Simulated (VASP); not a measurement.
# FeGe (P6/mmm) in VASP: a series of runs, part 3 of 3

VASP 6.6.1. The steps go on from the part before.

## 4. Relaxation of shape and atoms at fixed volume, PBE (14.38 Å³/atom)

This run uses another cell than the first one, of 14.38 Å³/atom.

Contents of INCAR:

```
SYSTEM = FeGe
PREC = Accurate
ENCUT = 600
EDIFF = 1E-6
ISMEAR = 0
SIGMA = 0.05
LREAL = .FALSE.
LASPH = .TRUE.
NELM = 100
ALGO = Normal
ISIF = 4
LWAVE = .FALSE.
LCHARG = .FALSE.
GGA = PE
IBRION = 2
NSW = 60
EDIFFG = -0.01
```

Contents of KPOINTS:

```
Automatic mesh
0
G
  10 10 10
  0 0 0
```

Contents of POSCAR:

```
FeGe
1.0
    5.0269733029      0.0000000000      0.0000000000
   -2.5134866514      4.3534865844      0.0000000000
    0.0000000000      0.0000000000      3.9417774561
Fe Ge
3 3
Direct
    0.5000000000      0.0000000000      0.0000000000
    0.5000000000      0.5000000000      0.0000000000
    0.0000000000      0.5000000000      0.0000000000
    0.0000000000      0.0000000000      0.0000000000
    0.3333333333      0.6666666667      0.5000000000
    0.6666666667      0.3333333333      0.5000000000
```

Potentials or basis: VASP PAW PBE potentials, release 64 (Fe, Ge_d).

The run is started by

```
$ cat potpaw_PBE.64/Fe/POTCAR potpaw_PBE.64/Ge_d/POTCAR > POTCAR
$ mpirun -np 1 vasp_std > vasp.out
```

OUTCAR:

```text
SYSTEM = FeGe
   PREC = Accurate
   ENCUT = 600
   EDIFF = 1E-6
   ISMEAR = 0
   LREAL = .FALSE.
   LASPH = .TRUE.
   NELM = 100
   ISIF = 4
   GGA = PE
   IBRION = 2
   NSW = 60
   EDIFFG = -0.01

 ion  position               nearest neighbor table
   1  0.500  0.000  0.000-   5 2.45   6 2.45   5 2.45   6 2.45   2 2.51   2 2.51   3 2.51   3 2.51
                             4 2.51   4 2.51
   2  0.500  0.500  0.000-   5 2.45   6 2.45   5 2.45   6 2.45   1 2.51   1 2.51   4 2.51   4 2.51
                             3 2.51   3 2.51
   3  0.000  0.500  0.000-   5 2.45   6 2.45   5 2.45   6 2.45   4 2.51   4 2.51   1 2.51   1 2.51
                             2 2.51   2 2.51
   4  0.000  0.000  0.000-   3 2.51   3 2.51   2 2.51   2 2.51   1 2.51   1 2.51
   5  0.333  0.667  0.500-   1 2.45   1 2.45   3 2.45   3 2.45   2 2.45   2 2.45   6 2.90   6 2.90
                             6 2.90
   6  0.667  0.333  0.500-   1 2.45   1 2.45   3 2.45   3 2.45   2 2.45   2 2.45   5 2.90   5 2.90
                             5 2.90

  LATTYP: Found a hexagonal cell.
 ALAT       =     5.0269733029
 C/A-ratio  =     0.7841254008

  Lattice vectors:

 A1 = (   5.0269733029,   0.0000000000,   0.0000000000)
 A2 = (  -2.5134866514,   4.3534865844,   0.0000000000)
 A3 = (   0.0000000000,   0.0000000000,   3.9417774561)

Analysis of symmetry for initial positions (statically):
=====================================================================
 Subroutine PRICEL returns:
 Original cell was already a primitive cell.

 Routine SETGRP: Setting up the symmetry group for a
 hexagonal supercell.

 Subroutine GETGRP returns: Found 24 space group operations
 (whereof 24 operations were pure point group operations)
 out of a pool of 24 trial point group operations.

The static configuration has the point symmetry D_6h.

Analysis of symmetry for dynamics (positions and initial velocities):
=====================================================================
 Subroutine PRICEL returns:
 Original cell was already a primitive cell.

 Routine SETGRP: Setting up the symmetry group for a
 hexagonal supercell.

 Subroutine GETGRP returns: Found 24 space group operations
 (whereof 24 operations were pure point group operations)
 out of a pool of 24 trial point group operations.

The dynamic configuration has the point symmetry D_6h.

 Subroutine INISYM returns: Found 24 space group operations
 (whereof 24 operations are pure point group operations),
 and found     1 'primitive' translations

----------------------------------------------------------------------------------------

                                     Primitive cell

  volume of cell :      86.2653

  direct lattice vectors                    reciprocal lattice vectors
     5.026973303  0.000000000  0.000000000     0.198926857  0.114850475  0.000000000
    -2.513486651  4.353486584  0.000000000     0.000000000  0.229700949  0.000000000
     0.000000000  0.000000000  3.941777456     0.000000000  0.000000000  0.253692658

  length of vectors
     5.026973303  5.026973303  3.941777456     0.229700949  0.229700949  0.253692658

  position of ions in fractional coordinates (direct lattice)
     0.500000000  0.000000000  0.000000000
     0.500000000  0.500000000  0.000000000
     0.000000000  0.500000000  0.000000000
     0.000000000  0.000000000  0.000000000
[... 45 lines left out ...]
  0.500000  0.000000  0.000000      3.000000
[... 16 lines left out ...]
  0.300000  0.100000  0.100000     24.000000
  0.400000  0.100000  0.100000     24.000000
 [... further k-points ...]
   k-points           NKPTS =     84   k-points in BZ     NKDIM =     84   number of bands    NBANDS=     39
   number of dos      NEDOS =    301   number of ions     NIONS =      6
   total plane-waves  NPLWV =  51200
   dimension x,y,z NGX =    40 NGY =   40 NGZ =   32
   dimension x,y,z NGXF=    80 NGYF=   80 NGZF=   64
   ions per type =               3   3
   NGX,Y,Z   is equivalent  to a cutoff of  13.23, 13.23, 13.50 a.u.
   NGXF,Y,Z  is equivalent  to a cutoff of  26.46, 26.46, 26.99 a.u.
 SYSTEM =  FeGe
   PREC   = accura    normal or accurate (medium, high low for compatibility)
   ISTART =      0    job   : 0-new  1-cont  2-samecut
   ICHARG =      2    charge: 1-file 2-atom 10-const
   ISPIN  =      1    spin polarized calculation?
   LNONCOLLINEAR =      F non collinear calculations
   LSORBIT =      F    spin-orbit coupling
   LASPH  =      T    aspherical Exc in radial PAW
   ENCUT  =  600.0 eV  44.10 Ry    6.64 a.u.  10.04 10.04  7.87*2*pi/ulx,y,z
   NELM   =    100;   NELMIN=  2; NELMDL= -5     # of ELM steps
   EDIFF  = 0.1E-05   stopping-criterion for ELM
   LREAL  =      F    real-space projection
   EDIFFG = -.1E-01   stopping-criterion for IOM
   NSW    =     60    number of steps for IOM
   IBRION =      2    ionic relax: 0-MD 1-quasi-New 2-CG
   NFREE  =      1    steps in history (QN), initial steepest desc. (CG)
   ISIF   =      4    stress and relaxation
   ISYM   =      2    0-nonsym 1-usesym 2-fastsym
   POTIM  = 0.5000    time-step for ionic-motion
   TEBEG  =    0.0;   TEEND  =   0.0 temperature during run
   PSTRESS=    0.0 pullay stress
   NELECT =      66.0000    total number of electrons
   NUPDOWN=      -1.0000    fix difference up-down
   EMIN   =  10.00;   EMAX   =-10.00  energy-range for DOS
   EFERMI =   0.00;   METHOD = LEGACY
   ISMEAR =     0;   SIGMA  =   0.05  broadening in eV -4-tet -1-fermi 0-gaus
   EFERMI_NEDOS =   21; number of points for ismear=-14 and -15
   IALGO  =     38    algorithm
   IMIX   =      4    mixing-type and parameters
     AMIX     =   0.40;   BMIX     =  1.00
     AMIX_MAG =   1.60;   BMIX_MAG =  1.00
  volume/ion in A,a.u.               =      14.38        97.02
  Fermi-wavevector in a.u.,A,eV,Ry     =   1.497307  2.829500 30.503284  2.241928
  Thomas-Fermi vector in A             =   2.609212
   LORBIT       =      0    0 simple, 1 ext, 2 COOP (PROOUT), +10 PAW based schemes
   GGA     = PE    functional components
   LHFCALC =     F    Hartree Fock is set to
   AEXX    =    0.0000 exact exchange contribution
   IVDW    =     0    specifies the selected vdW correction
   LEPSILON=     F    determine dielectric tensor
   LRPA    =     F    only Hartree local field effects (RPA)
 conjugate gradient relaxation of ions
 non-spin polarized calculation
 Gauss-broadening in eV      SIGMA  =   0.05
  energy-cutoff  :      600.00
  volume of cell :       86.27
 maximum number of plane-waves:      2914
   NGX = 21   NGY = 21   NGZ = 15

 number of electron      66.0000006 magnetization

 Free energy of the ion-electron system (eV)
  ---------------------------------------------------
  ext. energy  EPLUGINS =         0.00000000
  ---------------------------------------------------
  free energy    TOTEN  =       -38.36899660 eV

  energy without entropy =      -38.34774319  energy(sigma->0) =      -38.35836990

 E-fermi :   6.6876     XC(G=0): -12.0941

 val. band max:        6.6873259174   @ k =   0.3000   0.1000   0.1000
 cond. band min:       6.6888873941   @ k =   0.0000   0.0000   0.1000
 fundamental gap:      0.0015614768
 Fermi energy:         6.6876071894

 k-point     1 :       0.0000    0.0000    0.0000
  band No.  band energies     occupation
      1     -18.0966      2.00000
      2     -18.0159      2.00000
      3     -18.0159      2.00000
      4     -17.8625      2.00000
      5     -17.8625      2.00000
      6     -17.7969      2.00000
[... 997 lines left out ...]
     38       9.5541      0.00000
     39       9.7936      0.00000

 [... further k-points ...]

------------------------ aborting loop because EDIFF is reached ----------------------------------------

  FORCE on cell =-STRESS in cart. coord.  units (eV):
  Direction    XX          YY          ZZ          XY          YZ          ZX
  --------------------------------------------------------------------------------------
  -------------------------------------------------------------------------------------
  Total       -1.6426880     -1.6426880     -1.5898732     -0.0000000     -0.0000000      0.0000000
  in kB      -30.5091269    -30.5091269    -29.5282147     -0.0000000     -0.0000000      0.0000000
  external PRESSURE =     -30.1821562 kB  Pullay stress =       0.0000000 kB

 VOLUME and BASIS-vectors are now :
 -----------------------------------------------------------------------------
  energy-cutoff  :      600.00
  volume of cell :       86.27
      direct lattice vectors                 reciprocal lattice vectors
     5.026973303  0.000000000  0.000000000     0.198926857  0.114850475  0.000000000
    -2.513486651  4.353486584  0.000000000     0.000000000  0.229700949  0.000000000
     0.000000000  0.000000000  3.941777456     0.000000000  0.000000000  0.253692658

 POSITION                                       TOTAL-FORCE (eV/Angst)
 -----------------------------------------------------------------------------------
      2.51349      0.00000      0.00000        -0.000000      0.000000      0.000000
      1.25674      2.17674      0.00000        -0.000000      0.000000      0.000000
     -1.25674      2.17674      0.00000        -0.000000      0.000000      0.000000
      0.00000      0.00000      0.00000        -0.000000      0.000000      0.000000
     -0.00000      2.90232      1.97089        -0.000000      0.000000      0.000000
      2.51349      1.45116      1.97089         0.000000     -0.000000     -0.000000
 -----------------------------------------------------------------------------------
    total drift:                               -0.000000      0.000000     -0.000000

  FREE ENERGIE OF THE ION-ELECTRON SYSTEM (eV)
  ---------------------------------------------------
  free  energy   TOTEN  =       -38.3689966013 eV

  energy  without entropy=      -38.3477431935  energy(sigma->0) =      -38.35836990

 reached required accuracy - stopping structural energy minimisation
```

Run time: 6.8 min. Hardware: 1 thread of Intel Xeon Platinum 8375C at 2.90GHz (Ice Lake), shared host; peak memory 0.41 GiB.

Results:

- Free energy: -38.3690 eV
- Pressure after relaxing: -3.0 GPa
- Band gap on the k mesh: zero (bands 33 and 34 overlap by 0.49 eV)

Stress tensor (GPa, compression positive):
```
-3.05  0.00  0.00
 0.00 -3.05  0.00
 0.00  0.00 -2.95
```

Final structure:
```
Fe Ge
1.0
     5.02697    0.00000    0.00000
    -2.51349    4.35349    0.00000
     0.00000    0.00000    3.94178
Fe Ge
3 3
Direct
  0.50000 0.00000 0.00000
  0.50000 0.50000 0.00000
  0.00000 0.50000 0.00000
  0.00000 0.00000 0.00000
  0.33333 0.66667 0.50000
  0.66667 0.33333 0.50000
```

Levels at points of the mesh, in eV from the Fermi level:
```csv
k point,band 29,band 30,band 31,band 32,band 33,band 34,band 35,band 36,band 37,band 38
"(0.00, 0.00, 0.00)",-1.61,-0.20,-0.20,0.01,0.02,0.02,0.79,1.15,2.23,2.23
"(0.50, 0.00, 0.00)",-0.98,-0.73,-0.62,-0.14,0.02,1.41,1.57,1.60,2.31,2.73
"(0.00, 0.00, 0.50)",-1.44,-0.58,-0.58,-0.35,-0.14,-0.14,-0.10,-0.10,-0.06,1.15
"(0.50, 0.00, 0.50)",-1.30,-0.96,-0.59,-0.54,-0.12,-0.12,-0.08,0.07,0.81,1.91
```

Caveat: the run has no spin polarisation. Spin polarisation is off, so any magnetic state and its effect on volume and gap are missing.

## 5. Relaxation of shape and atoms at fixed volume, PBE (14.66 Å³/atom)

This run uses another cell than the first one, of 14.66 Å³/atom.

Contents of INCAR:

```
PREC     = Accurate       # precision mode
ENCUT    = 600            # plane-wave cutoff, eV
EDIFF    = 1E-6           # SCF threshold, eV
ISMEAR   = 0              # smearing method
SIGMA    = 0.05           # smearing width, eV
LREAL    = F              # projectors in reciprocal space
LASPH    = T              # aspherical terms in the spheres
NELM     = 80             # most SCF steps
ALGO     = Normal         # electronic algorithm
ISIF     = 4              # what is computed and relaxed
LWAVE    = F              # write WAVECAR
LCHARG   = F              # write CHGCAR
GGA      = PE             # functional
IBRION   = 2              # ionic algorithm
NSW      = 60             # ionic steps
EDIFFG   = -0.01          # ionic threshold
```

Contents of KPOINTS:

```
regular mesh
0
Gamma
  10 10 10
```

POSCAR: that of step 4 with these lines changed.

```diff
@@ -2,5 +2,5 @@
 1.0
-    5.0269733029      0.0000000000      0.0000000000
-   -2.5134866514      4.3534865844      0.0000000000
-    0.0000000000      0.0000000000      3.9417774561
+    5.0596169013      0.0000000000      0.0000000000
+   -2.5298084506      4.3817567700      0.0000000000
+    0.0000000000      0.0000000000      3.9673741308
 Fe Ge
```

The run is started by

```
$ cat potpaw_PBE.64/Fe/POTCAR potpaw_PBE.64/Ge_d/POTCAR > POTCAR
$ mpirun -np 1 vasp_std > vasp.out
```

Wall time 9.9 min (1 thread of Intel Xeon Platinum 8375C at 2.90GHz (Ice Lake), shared host); peak memory 0.43 GiB.

Results (log left out):

| Quantity | Value |
| --- | --- |
| Free energy | -38.3231 eV |
| Energy gained by relaxing | 0.0 meV/atom |
| Ionic steps | 2 |
| Pressure after relaxing | -5.7 GPa |
| Band gap on the k mesh | zero (bands 33 and 34 overlap by 0.48 eV) |

Final structure:
```
CELL_PARAMETERS angstrom
5.05835 0.00000 0.00000
-2.52918 4.38066 0.00000
0.00000 0.00000 3.96936
ATOMIC_POSITIONS crystal
Fe 0.50000 0.00000 0.00000
Fe 0.50000 0.50000 0.00000
Fe 0.00000 0.50000 0.00000
Ge 0.00000 0.00000 0.00000
Ge 0.33333 0.66667 0.50000
Ge 0.66667 0.33333 0.50000
```

Levels at points of the mesh, in eV from the Fermi level:
| k point | band 30 | band 31 | band 32 | band 33 | band 34 | band 35 | band 36 | band 37 |
| --- | --- | --- | --- | --- | --- | --- | --- | --- |
| (0.00, 0.00, 0.00) | -0.19 | -0.19 | 0.01 | 0.02 | 0.02 | 0.75 | 1.12 | 2.17 |
| (0.50, 0.00, 0.00) | -0.71 | -0.60 | -0.14 | 0.02 | 1.37 | 1.51 | 1.56 | 2.27 |
| (0.00, 0.00, 0.50) | -0.57 | -0.57 | -0.33 | -0.14 | -0.14 | -0.10 | -0.10 | -0.06 |
| (0.50, 0.00, 0.50) | -0.93 | -0.57 | -0.53 | -0.12 | -0.11 | -0.07 | 0.06 | 0.80 |

Caveat: the run has no spin polarisation. Spin polarisation is off, so any magnetic state and its effect on volume and gap are missing.

## 6. The runs side by side

| cell | gap on the mesh (eV) | pressure (GPa) |
| --- | --- | --- |
| relaxed from a = 4.926, b = 4.926, c = 3.863 Å, angles 90.0, 90.0, 120.0°, 6 atoms | none | 7.6 |
| relaxed from a = 4.960, b = 4.960, c = 3.890 Å, angles 90.0, 90.0, 120.0°, 6 atoms | none | 3.6 |
| relaxed from a = 5.027, b = 5.027, c = 3.942 Å, angles 90.0, 90.0, 120.0°, 6 atoms | none | -3.0 |
| relaxed from a = 5.060, b = 5.060, c = 3.967 Å, angles 90.0, 90.0, 120.0°, 6 atoms | none | -5.7 |

Alike in all rows: task relaxation of shape and atoms at fixed volume; level PBE; potentials or basis VASP PAW PBE potentials, release 64 (Fe, Ge_d); no spin polarisation; k mesh 10 × 10 × 10; cutoff (eV) 600; smearing gaussian 0.05 eV.

Caveats: the run has no spin polarisation.

Absolute energies hang on the potentials; compare differences alone.
